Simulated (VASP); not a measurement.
# SrV3 (P6_3/mmc) in VASP: single point with PBE

Aim: the single point of SrV3 with PBE.

Everything below comes from runs of VASP 6.6.1. Logs are shortened: lines on timing, memory, paths and dates and some standing lists are left out, and cuts for length are marked.

## Step 1: The cell of the first run

It takes space group P6_3/mmc (No. 194, hexagonal). The conventional cell has a = 5.925 Å, b = 5.925 Å, c = 4.756 Å, α = 90.00°, β = 90.00°, γ = 120.00°. Sr (site symmetry -6m2) has 12 V at 2.93 to 2.96 Å within 3.9 Å. V (site symmetry mm2) has 4 Sr at 2.93 to 2.96 Å and 8 V at 2.93 to 2.97 Å within 3.9 Å.

## Step 2: Single point, PBE, collinear spin, ferromagnetic start

INCAR

```
ALGO     = Fast           # electronic algorithm
EDIFF    = 1E-7           # SCF threshold, eV
ENCUT    = 520            # plane-wave cutoff, eV
GGA      = PE             # functional
ISIF     = 2              # what is computed and relaxed
ISMEAR   = 0              # smearing method
ISPIN    = 2              # spin polarisation
LASPH    = T              # aspherical terms in the spheres
LCHARG   = F              # write CHGCAR
LMAXMIX  = 4              # l up to which the mixer works
LORBIT   = 11             # projections on sites
LREAL    = F              # projectors in reciprocal space
LWAVE    = F              # write WAVECAR
MAGMOM   = 0 0 2 2 2 2 2 2 # initial moments
NBANDS   = 63             # bands
NELM     = 150            # most SCF steps
PREC     = Accurate       # precision mode
SIGMA    = 0.1            # smearing width, eV
```

KPOINTS

```
k-points
0
Gamma
  6 6 4
```

POSCAR

```
SrV3
1.0
    5.9254361649      0.0000000000      0.0000000000
   -2.9627180824      5.1315782473      0.0000000000
    0.0000000000      0.0000000000      4.7560767716
Sr V
2 6
Direct
    0.3333333333      0.6666666667      0.2500000000
    0.6666666667      0.3333333333      0.7500000000
    0.8330000000      0.6660000000      0.2500000000
    0.1670000000      0.8330000000      0.7500000000
    0.3340000000      0.1670000000      0.2500000000
    0.1670000000      0.3340000000      0.7500000000
    0.8330000000      0.1670000000      0.2500000000
    0.6660000000      0.8330000000      0.7500000000
```

Potentials or basis: VASP PAW PBE potentials, release 64 (Sr_sv, V_sv).

The run is started by

```sh
cat potpaw_PBE.64/Sr_sv/POTCAR potpaw_PBE.64/V_sv/POTCAR > POTCAR
mpirun -np 1 vasp_std > vasp.out
```

OUTCAR:

```text
EDIFF = 1E-7
   ENCUT = 520
   GGA = PE
   ISIF = 2
   ISMEAR = 0
   ISPIN = 2
   LASPH = T
   LORBIT = 11
   LREAL = F
   NELM = 150
   PREC = Accurate

 ion  position               nearest neighbor table
   1  0.333  0.667  0.250-   4 2.93   4 2.93   6 2.93   6 2.93   8 2.93   8 2.93   5 2.96   3 2.96
                             7 2.96   7 2.96   5 2.96   3 2.96   2 4.17   2 4.17   2 4.17   2 4.17
   2  0.667  0.333  0.750-   7 2.93   7 2.93   3 2.93   3 2.93   5 2.93   5 2.93   8 2.96   6 2.96
                             4 2.96   4 2.96   8 2.96   6 2.96   1 4.17   1 4.17   1 4.17   1 4.17
   3  0.833  0.666  0.250-   2 2.93   2 2.93   1 2.96   1 2.96
   4  0.167  0.833  0.750-   1 2.93   1 2.93   2 2.96   2 2.96
   5  0.334  0.167  0.250-   2 2.93   2 2.93   1 2.96   1 2.96
   6  0.167  0.334  0.750-   1 2.93   1 2.93   2 2.96   2 2.96
   7  0.833  0.167  0.250-   2 2.93   2 2.93   1 2.96   1 2.96
   8  0.666  0.833  0.750-   1 2.93   1 2.93   2 2.96   2 2.96

  LATTYP: Found a hexagonal cell.
 ALAT       =     5.9254361649
 C/A-ratio  =     0.8026542923

  Lattice vectors:

 A1 = (   5.9254361649,   0.0000000000,   0.0000000000)
 A2 = (  -2.9627180824,   5.1315782473,   0.0000000000)
 A3 = (   0.0000000000,   0.0000000000,   4.7560767716)

Analysis of symmetry for initial positions (statically):
=====================================================================
 Subroutine PRICEL returns:
 Original cell was already a primitive cell.

 Routine SETGRP: Setting up the symmetry group for a
 hexagonal supercell.

 Subroutine GETGRP returns: Found 24 space group operations
 (whereof 12 operations were pure point group operations)
 out of a pool of 24 trial point group operations.

The static configuration has the point symmetry D_3d.
 The point group associated with its full space group is D_6h.

Analysis of symmetry for dynamics (positions and initial velocities):
=====================================================================
 Subroutine PRICEL returns:
 Original cell was already a primitive cell.

 Routine SETGRP: Setting up the symmetry group for a
 hexagonal supercell.

 Subroutine GETGRP returns: Found 24 space group operations
 (whereof 12 operations were pure point group operations)
 out of a pool of 24 trial point group operations.

The dynamic configuration has the point symmetry D_3d.
 The point group associated with its full space group is D_6h.

Analysis of structural, dynamic, and magnetic symmetry:
=====================================================================
 Subroutine PRICEL returns:
 Original cell was already a primitive cell.

 Routine SETGRP: Setting up the symmetry group for a
 hexagonal supercell.

 Subroutine GETGRP returns: Found 24 space group operations
 (whereof 12 operations were pure point group operations)
 out of a pool of 24 trial point group operations.

The overall configuration has the point symmetry D_3d.
 The point group associated with its full space group is D_6h.

 Subroutine INISYM returns: Found 24 space group operations
 (whereof 12 operations are pure point group operations),
 and found     1 'primitive' translations

----------------------------------------------------------------------------------------

                                     Primitive cell

  volume of cell :     144.6173

  direct lattice vectors                    reciprocal lattice vectors
     5.925436165  0.000000000  0.000000000     0.168763948  0.097435911  0.000000000
    -2.962718082  5.131578247  0.000000000     0.000000000  0.194871821  0.000000000
     0.000000000  0.000000000  4.756076772     0.000000000  0.000000000  0.210257329

  length of vectors
     5.925436165  5.925436165  4.756076772     0.194871821  0.194871821  0.210257329

  position of ions in fractional coordinates (direct lattice)
     0.333333333  0.666666667  0.250000000
     0.666666667  0.333333333  0.750000000
     0.833000000  0.666000000  0.250000000
     0.167000000  0.833000000  0.750000000
     0.334000000  0.167000000  0.250000000
[... 67 lines left out ...]
   dimension x,y,z NGX =    48 NGY =   48 NGZ =   36
   dimension x,y,z NGXF=    96 NGYF=   96 NGZF=   72
   ions per type =               2   6
   NGX,Y,Z   is equivalent  to a cutoff of  13.47, 13.47, 12.58 a.u.
   NGXF,Y,Z  is equivalent  to a cutoff of  26.93, 26.93, 25.17 a.u.
 SYSTEM =  unknown system
   PREC   = accura    normal or accurate (medium, high low for compatibility)
   ISTART =      0    job   : 0-new  1-cont  2-samecut
   ICHARG =      2    charge: 1-file 2-atom 10-const
   ISPIN  =      2    spin polarized calculation?
   LNONCOLLINEAR =      F non collinear calculations
   LSORBIT =      F    spin-orbit coupling
   LASPH  =      T    aspherical Exc in radial PAW
   ENCUT  =  520.0 eV  38.22 Ry    6.18 a.u.  11.02 11.02  8.84*2*pi/ulx,y,z
   NELM   =    150;   NELMIN=  2; NELMDL= -5     # of ELM steps
   EDIFF  = 0.1E-06   stopping-criterion for ELM
   LREAL  =      F    real-space projection
   EDIFFG = 0.1E-05   stopping-criterion for IOM
   NSW    =      0    number of steps for IOM
   IBRION =     -1    ionic relax: 0-MD 1-quasi-New 2-CG
   NFREE  =      0    steps in history (QN), initial steepest desc. (CG)
   ISIF   =      2    stress and relaxation
   ISYM   =      2    0-nonsym 1-usesym 2-fastsym
   POTIM  = 0.5000    time-step for ionic-motion
   TEBEG  =    0.0;   TEEND  =   0.0 temperature during run
   PSTRESS=    0.0 pullay stress
   NELECT =      98.0000    total number of electrons
   NUPDOWN=      -1.0000    fix difference up-down
   EMIN   =  10.00;   EMAX   =-10.00  energy-range for DOS
   EFERMI =   0.00;   METHOD = LEGACY
   ISMEAR =     0;   SIGMA  =   0.10  broadening in eV -4-tet -1-fermi 0-gaus
   EFERMI_NEDOS =   21; number of points for ismear=-14 and -15
   IALGO  =     68    algorithm
   IMIX   =      4    mixing-type and parameters
     AMIX     =   0.40;   BMIX     =  1.00
     AMIX_MAG =   1.60;   BMIX_MAG =  1.00
  volume/ion in A,a.u.               =      18.08       121.99
  Fermi-wavevector in a.u.,A,eV,Ry     =   1.437949  2.717330 28.132729  2.067697
  Thomas-Fermi vector in A             =   2.556970
   LORBIT       =     11    0 simple, 1 ext, 2 COOP (PROOUT), +10 PAW based schemes
   GGA     = PE    functional components
   LHFCALC =     F    Hartree Fock is set to
   AEXX    =    0.0000 exact exchange contribution
   IVDW    =     0    specifies the selected vdW correction
   LEPSILON=     F    determine dielectric tensor
   LRPA    =     F    only Hartree local field effects (RPA)
 spin polarized calculation
 RMM-DIIS sequential band-by-band and
 Gauss-broadening in eV      SIGMA  =   0.10
  energy-cutoff  :      520.00
  volume of cell :      144.62
 maximum number of plane-waves:      3918
 NGX is ok and might be reduce to    48

 number of electron      98.0000000 magnetization      12.0000000

 number of electron      97.9999994 magnetization       0.0035677

 Free energy of the ion-electron system (eV)
  ---------------------------------------------------
  ext. energy  EPLUGINS =         0.00000000
  ---------------------------------------------------
  free energy    TOTEN  =       -46.76318907 eV

  energy without entropy =      -46.68439298  energy(sigma->0) =      -46.72379103

 E-fermi :   6.9259     XC(G=0): -11.4399

 val. band max:        6.9150813555   @ k =   0.3333   0.1667   0.0000
 cond. band min:       6.9283184268   @ k =   0.5000   0.0000   0.2500
 fundamental gap:      0.0132370714
 Fermi energy:         6.9259298154

 spin component 1

 k-point     1 :       0.0000    0.0000    0.0000
  band No.  band energies     occupation
      1     -57.2936      1.00000
      2     -57.2574      1.00000
      3     -57.2574      1.00000
      4     -57.2539      1.00000
      5     -57.2381      1.00000
      6     -57.2381      1.00000
[... 1333 lines left out ...]
     60       7.9832      0.00000
     61       8.0882      0.00000
 Fermi energy:         6.9259298154

 spin component 2

 k-point     1 :       0.0000    0.0000    0.0000
  band No.  band energies     occupation
      1     -57.2931      1.00000
      2     -57.2568      1.00000
      3     -57.2568      1.00000
      4     -57.2533      1.00000
      5     -57.2375      1.00000
      6     -57.2375      1.00000
[... 1333 lines left out ...]
     60       7.9837      0.00000
     61       8.0888      0.00000
 [bands above 61 left out]

------------------------ aborting loop because EDIFF is reached ----------------------------------------

  FORCE on cell =-STRESS in cart. coord.  units (eV):
  Direction    XX          YY          ZZ          XY          YZ          ZX
  --------------------------------------------------------------------------------------
  -------------------------------------------------------------------------------------
  Total        2.5012099      2.5012099      0.4997392      0.0000000      0.0000000      0.0000000
  in kB       27.7102587     27.7102587      5.5364815      0.0000000      0.0000000      0.0000000
  external PRESSURE =      20.3189996 kB  Pullay stress =       0.0000000 kB

 VOLUME and BASIS-vectors are now :
 -----------------------------------------------------------------------------
  energy-cutoff  :      520.00
  volume of cell :      144.62
      direct lattice vectors                 reciprocal lattice vectors
     5.925436165  0.000000000  0.000000000     0.168763948  0.097435911  0.000000000
    -2.962718082  5.131578247  0.000000000     0.000000000  0.194871821  0.000000000
     0.000000000  0.000000000  4.756076772     0.000000000  0.000000000  0.210257329

 POSITION                                       TOTAL-FORCE (eV/Angst)
 -----------------------------------------------------------------------------------
     -0.00000      3.42105      1.18902         0.000000      0.000000      0.000000
      2.96272      1.71053      3.56706         0.000000      0.000000      0.000000
      2.96272      3.41763      1.18902         0.000000      1.916385      0.000000
     -1.47840      4.27460      3.56706        -1.659638      0.958192     -0.000000
      1.48432      0.85697      1.18902        -1.659638     -0.958192      0.000000
      0.00000      1.71395      3.56706        -0.000000     -1.916385     -0.000000
      4.44111      0.85697      1.18902         1.659638     -0.958192      0.000000
      1.47840      4.27460      3.56706         1.659638      0.958192      0.000000
 -----------------------------------------------------------------------------------
    total drift:                                0.000000     -0.000000      0.000000

  FREE ENERGIE OF THE ION-ELECTRON SYSTEM (eV)
  ---------------------------------------------------
  free  energy   TOTEN  =       -46.7631890715 eV

  energy  without entropy=      -46.6843929844  energy(sigma->0) =      -46.72379103

 total charge

# of ion       s       p       d       tot
------------------------------------------
    1        2.098   5.738   0.543   8.379
    2        2.098   5.738   0.543   8.379
    3        2.307   6.120   2.986  11.413
    4        2.307   6.120   2.986  11.413
    5        2.307   6.120   2.986  11.413
    6        2.307   6.120   2.986  11.413
    7        2.307   6.120   2.986  11.413
    8        2.307   6.120   2.986  11.413
--------------------------------------------------
tot         18.038  48.196  19.003  85.236

 magnetization (x)

# of ion       s       p       d       tot
------------------------------------------
    1       -0.000   0.000  -0.000   0.000
    2       -0.000   0.000  -0.000   0.000
    3        0.000   0.000   0.001   0.001
    4        0.000   0.000   0.001   0.001
    5        0.000   0.000   0.001   0.001
    6        0.000   0.000   0.001   0.001
    7        0.000   0.000   0.001   0.001
    8        0.000   0.000   0.001   0.001
--------------------------------------------------
tot         -0.000   0.000   0.003   0.003
```

Wall time 12 min (1 thread of Intel Xeon Platinum 8559C (Emerald Rapids), shared host); peak memory 0.5 GiB.

Results:

```
Free energy                                           : -46.7632 eV
Pressure                                              : 2.0 GPa
Largest force                                         : 1.916 eV/Å
Band gap on the k mesh                                : zero (filled and empty bands overlap)
Net moment                                            : 0.00 μB per cell
Valence electrons inside the program's atomic spheres : Sr 8.38; V 11.41
```

Forces on the atoms (eV/Å):
```
Sr   0.000  0.000  0.000
Sr   0.000  0.000  0.000
V    0.000  1.916  0.000
V   -1.660  0.958  0.000
V   -1.660 -0.958  0.000
V    0.000 -1.916  0.000
V    1.660 -0.958  0.000
V    1.660  0.958  0.000
```

Levels at points of the mesh, in eV from the Fermi level:
Spin up:
```
           k point  band 47  band 48  band 49  band 50  band 51  band 52
(0.00, 0.00, 0.00)    -0.09     0.23     0.23     0.35     0.35     0.66
(0.50, 0.00, 0.00)    -0.44    -0.38    -0.25    -0.05     0.04     0.39
(0.00, 0.00, 0.50)     0.17     0.17     0.40     0.40     0.40     0.40
(0.50, 0.00, 0.50)    -0.22    -0.22    -0.10    -0.10    -0.07    -0.07
```
Spin down:
```csv
k point,band 47,band 48,band 49,band 50,band 51,band 52
"(0.00, 0.00, 0.00)",-0.08,0.23,0.23,0.35,0.35,0.66
"(0.50, 0.00, 0.00)",-0.44,-0.38,-0.25,-0.05,0.05,0.39
"(0.00, 0.00, 0.50)",0.17,0.17,0.40,0.40,0.40,0.40
"(0.50, 0.00, 0.50)",-0.22,-0.22,-0.10,-0.10,-0.07,-0.07
```

Caveat: the moments typed at the start vanished in this run; forces of over 1 eV/Å act on the atoms, so gaps and moduli don't describe the material at rest.
